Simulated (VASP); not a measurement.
# Ga2SbN3 (Cmmm) in VASP: further runs, part 2 of 2

VASP 6.6.1. Earlier steps stand in the parts before.

### Step 3. Single point, PBE

This run uses another cell than the first one, of 13.87 Å³/atom.

INCAR

```
SYSTEM = Ga2SbN3
ALGO = Normal
EDIFF = 1E-6
ENCUT = 600
GGA = PE
GGA_COMPAT = .FALSE.
ISIF = 2
ISMEAR = 0
LASPH = .TRUE.
LCHARG = .TRUE.
LELF = .TRUE.
LREAL = .FALSE.
LVHAR = .TRUE.
LWAVE = .FALSE.
NBANDS = 32
NELM = 120
PREC = Accurate
SIGMA = 0.15
```

KPOINTS

```
k-points
0
G
  3 3 3
  0 0 0
```

POSCAR

```
Ga2SbN3
1.0
    1.9357425221     -6.2609568675      0.0000000000
    1.9357425221      6.2609568675      0.0000000000
    0.0000000000      0.0000000000      3.4344367425
Ga Sb N
2 1 3
Direct
    0.6653466466      0.3346533534      0.0000000000
    0.3346533534      0.6653466466      0.0000000000
    0.0000000000      0.0000000000      0.5000000000
    0.1716780755      0.8283219245      0.0000000000
    0.8283219245      0.1716780755      0.0000000000
    0.5000000000      0.5000000000      0.0000000000
```

Potentials or basis: VASP PAW PBE potentials, release 64 (Ga_d, Sb, N).

On the command line:

```console
$ cat potpaw_PBE.64/Ga_d/POTCAR potpaw_PBE.64/Sb/POTCAR potpaw_PBE.64/N/POTCAR > POTCAR
$ mpirun -np 1 vasp_std > vasp.out
```

OUTCAR:

```text
SYSTEM = Ga2SbN3
   EDIFF = 1E-6
   ENCUT = 600
   GGA = PE
   ISIF = 2
   ISMEAR = 0
   LASPH = .TRUE.
   LREAL = .FALSE.
   NELM = 120
   PREC = Accurate

 ion  position               nearest neighbor table
   1  0.665  0.335  0.000-   4 1.94   4 1.94   5 2.04   6 2.07   2 2.87   2 2.87   3 3.31   3 3.31
                             3 3.31   3 3.31
   2  0.335  0.665  0.000-   5 1.94   5 1.94   4 2.04   6 2.07   1 2.87   1 2.87   3 3.31   3 3.31
                             3 3.31   3 3.31
   3  0.000  0.000  0.500-   6 2.59   6 2.59   6 2.59   6 2.59   5 2.75   5 2.75   4 2.75   4 2.75
                             1 3.31   1 3.31   1 3.31   1 3.31   2 3.31   2 3.31   2 3.31   2 3.31
   4  0.172  0.828  0.000-   1 1.94   1 1.94   2 2.04   3 2.75   3 2.75
   5  0.828  0.172  0.000-   2 1.94   2 1.94   1 2.04   3 2.75   3 2.75
   6  0.500  0.500  0.000-   1 2.07   2 2.07   3 2.59   3 2.59   3 2.59   3 2.59

  LATTYP: Found a base centered orthorhombic cell.
 ALAT       =     3.8714850442
 B/A-ratio  =     3.2343954818
 C/A-ratio  =     0.8871109415

  Lattice vectors:

 A1 = (   1.9357425221,  -6.2609568675,   0.0000000000)
 A2 = (   1.9357425221,   6.2609568675,   0.0000000000)
 A3 = (   0.0000000000,   0.0000000000,   3.4344367425)

Analysis of symmetry for initial positions (statically):
=====================================================================
 Subroutine PRICEL returns:
 Original cell was already a primitive cell.

 Routine SETGRP: Setting up the symmetry group for a
 base centered orthorhombic supercell.

 Subroutine GETGRP returns: Found  8 space group operations
 (whereof  8 operations were pure point group operations)
 out of a pool of  8 trial point group operations.

The static configuration has the point symmetry D_2h.

Analysis of symmetry for dynamics (positions and initial velocities):
=====================================================================
 Subroutine PRICEL returns:
 Original cell was already a primitive cell.

 Routine SETGRP: Setting up the symmetry group for a
 base centered orthorhombic supercell.

 Subroutine GETGRP returns: Found  8 space group operations
 (whereof  8 operations were pure point group operations)
 out of a pool of  8 trial point group operations.

The dynamic configuration has the point symmetry D_2h.

 Subroutine INISYM returns: Found  8 space group operations
 (whereof  8 operations are pure point group operations),
 and found     1 'primitive' translations

----------------------------------------------------------------------------------------

                                     Primitive cell

  volume of cell :      83.2480

  direct lattice vectors                    reciprocal lattice vectors
     1.935742522 -6.260956868  0.000000000     0.258298815 -0.079859998  0.000000000
     1.935742522  6.260956868  0.000000000     0.258298815  0.079859998  0.000000000
     0.000000000  0.000000000  3.434436742     0.000000000  0.000000000  0.291168560

  length of vectors
     6.553371652  6.553371652  3.434436742     0.270362529  0.270362529  0.291168560

  position of ions in fractional coordinates (direct lattice)
     0.665346647  0.334653353  0.000000000
     0.334653353  0.665346647  0.000000000
     0.000000000  0.000000000  0.500000000
     0.171678075  0.828321925  0.000000000
     0.828321925  0.171678075  0.000000000
     0.500000000  0.500000000  0.000000000
[... 41 lines left out ...]
 -0.333333  0.333333  0.000000      2.000000
  0.000000  0.000000  0.333333      2.000000
  0.333333 -0.000000  0.333333      8.000000
  0.333333  0.333333  0.333333      4.000000
 -0.333333  0.333333  0.333333      4.000000
   k-points           NKPTS =      8   k-points in BZ     NKDIM =      8   number of bands    NBANDS=     32
   number of dos      NEDOS =    301   number of ions     NIONS =      6
   total plane-waves  NPLWV =  81648
   dimension x,y,z NGX =    54 NGY =   54 NGZ =   28
   dimension x,y,z NGXF=   108 NGYF=  108 NGZF=   56
   ions per type =               2   1   3
   NGX,Y,Z   is equivalent  to a cutoff of  13.70, 13.70, 13.55 a.u.
   NGXF,Y,Z  is equivalent  to a cutoff of  27.40, 27.40, 27.11 a.u.
 SYSTEM =  Ga2SbN3
   PREC   = accura    normal or accurate (medium, high low for compatibility)
   ISTART =      0    job   : 0-new  1-cont  2-samecut
   ICHARG =      2    charge: 1-file 2-atom 10-const
   ISPIN  =      1    spin polarized calculation?
   LNONCOLLINEAR =      F non collinear calculations
   LSORBIT =      F    spin-orbit coupling
   LASPH  =      T    aspherical Exc in radial PAW
   ENCUT  =  600.0 eV  44.10 Ry    6.64 a.u.  13.09 13.09  6.86*2*pi/ulx,y,z
   NELM   =    120;   NELMIN=  2; NELMDL= -5     # of ELM steps
   EDIFF  = 0.1E-05   stopping-criterion for ELM
   LREAL  =      F    real-space projection
   EDIFFG = 0.1E-04   stopping-criterion for IOM
   NSW    =      0    number of steps for IOM
   IBRION =     -1    ionic relax: 0-MD 1-quasi-New 2-CG
   NFREE  =      0    steps in history (QN), initial steepest desc. (CG)
   ISIF   =      2    stress and relaxation
   ISYM   =      2    0-nonsym 1-usesym 2-fastsym
   POTIM  = 0.5000    time-step for ionic-motion
   TEBEG  =    0.0;   TEEND  =   0.0 temperature during run
   PSTRESS=    0.0 pullay stress
   NELECT =      46.0000    total number of electrons
   NUPDOWN=      -1.0000    fix difference up-down
   EMIN   =  10.00;   EMAX   =-10.00  energy-range for DOS
   EFERMI =   0.00;   METHOD = LEGACY
   ISMEAR =     0;   SIGMA  =   0.15  broadening in eV -4-tet -1-fermi 0-gaus
   EFERMI_NEDOS =   21; number of points for ismear=-14 and -15
   IALGO  =     38    algorithm
   IMIX   =      4    mixing-type and parameters
     AMIX     =   0.40;   BMIX     =  1.00
     AMIX_MAG =   1.60;   BMIX_MAG =  1.00
  volume/ion in A,a.u.               =      13.87        93.63
  Fermi-wavevector in a.u.,A,eV,Ry     =   1.343392  2.538643 24.554471  1.804703
  Thomas-Fermi vector in A             =   2.471470
   LORBIT       =      0    0 simple, 1 ext, 2 COOP (PROOUT), +10 PAW based schemes
   GGA     = PE    functional components
   LHFCALC =     F    Hartree Fock is set to
   AEXX    =    0.0000 exact exchange contribution
   IVDW    =     0    specifies the selected vdW correction
   LEPSILON=     F    determine dielectric tensor
   LRPA    =     F    only Hartree local field effects (RPA)
 non-spin polarized calculation
 Gauss-broadening in eV      SIGMA  =   0.15
  energy-cutoff  :      600.00
  volume of cell :       83.25
 maximum number of plane-waves:      2786
 NGX is ok and might be reduce to    54
   NGX = 27   NGY = 27   NGZ = 13

 number of electron      45.9999994 magnetization

 Free energy of the ion-electron system (eV)
  ---------------------------------------------------
  ext. energy  EPLUGINS =         0.00000000
  ---------------------------------------------------
  free energy    TOTEN  =       -31.04197400 eV

  energy without entropy =      -31.04056905  energy(sigma->0) =      -31.04127153

 E-fermi :   6.4708     XC(G=0): -11.0130

 val. band max:        6.2066399777   @ k =   0.3333   0.3333   0.3333
 cond. band min:       6.6661582179   @ k =   0.0000   0.0000   0.0000
 fundamental gap:      0.4595182402
 Fermi energy:         6.4707814576

 k-point     1 :       0.0000    0.0000    0.0000
  band No.  band energies     occupation
      1     -10.1489      2.00000
      2      -9.3595      2.00000
      3      -8.6824      2.00000
      4      -8.2258      2.00000
      5      -8.1249      2.00000
      6      -8.0753      2.00000
[... 269 lines left out ...]
     31      15.1732      0.00000
     32      15.5454      0.00000

------------------------ aborting loop because EDIFF is reached ----------------------------------------

  FORCE on cell =-STRESS in cart. coord.  units (eV):
  Direction    XX          YY          ZZ          XY          YZ          ZX
  --------------------------------------------------------------------------------------
  -------------------------------------------------------------------------------------
  Total       -0.3715525     -0.0838482     -0.4329955     -0.0000000      0.0000000      0.0000000
  in kB       -7.1508382     -1.6137293     -8.3333596     -0.0000000      0.0000000      0.0000000
  external PRESSURE =      -5.6993090 kB  Pullay stress =       0.0000000 kB

 VOLUME and BASIS-vectors are now :
 -----------------------------------------------------------------------------
  energy-cutoff  :      600.00
  volume of cell :       83.25
      direct lattice vectors                 reciprocal lattice vectors
     1.935742522 -6.260956868  0.000000000     0.258298815 -0.079859998  0.000000000
     1.935742522  6.260956868  0.000000000     0.258298815  0.079859998  0.000000000
     0.000000000  0.000000000  3.434436742     0.000000000  0.000000000  0.291168560

 POSITION                                       TOTAL-FORCE (eV/Angst)
 -----------------------------------------------------------------------------------
      1.93574     -2.07046      0.00000         0.000000     -0.018154      0.000000
      1.93574      2.07046      0.00000         0.000000      0.018154      0.000000
      0.00000      0.00000      1.71722         0.000000      0.000000      0.000000
      1.93574      4.11122      0.00000         0.000000      0.014884      0.000000
      1.93574     -4.11122      0.00000         0.000000     -0.014884     -0.000000
      1.93574      0.00000      0.00000         0.000000      0.000000      0.000000
 -----------------------------------------------------------------------------------
    total drift:                                0.000000     -0.000000      0.000000

  FREE ENERGIE OF THE ION-ELECTRON SYSTEM (eV)
  ---------------------------------------------------
  free  energy   TOTEN  =       -31.0419740039 eV

  energy  without entropy=      -31.0405690546  energy(sigma->0) =      -31.04127153
```

Run time: 38 s. Hardware: 1 thread of Intel Xeon 8481C, shared host; peak memory 0.27 GiB.

Results:

```
Free energy            : -31.0420 eV
Pressure               : -0.6 GPa
Largest force          : 0.018 eV/Å
Band gap on the k mesh : 0.46 eV (least direct gap 0.79 eV)
```

Forces in eV/Å, atoms in the order of the input:
```
Ga   0.000 -0.018  0.000
Ga   0.000  0.018  0.000
Sb   0.000  0.000  0.000
N    0.000  0.015  0.000
N    0.000 -0.015  0.000
N    0.000  0.000  0.000
```

Caveat: the k points lie up to 0.61 Å⁻¹ apart; semilocal functionals underestimate gaps, and a narrow one can read as zero; spin-orbit coupling is left out, which moves the levels of the heavy elements. A k mesh can miss the band edges.

The gap in the log of VASP goes by the Fermi energy; the results here count the filled bands.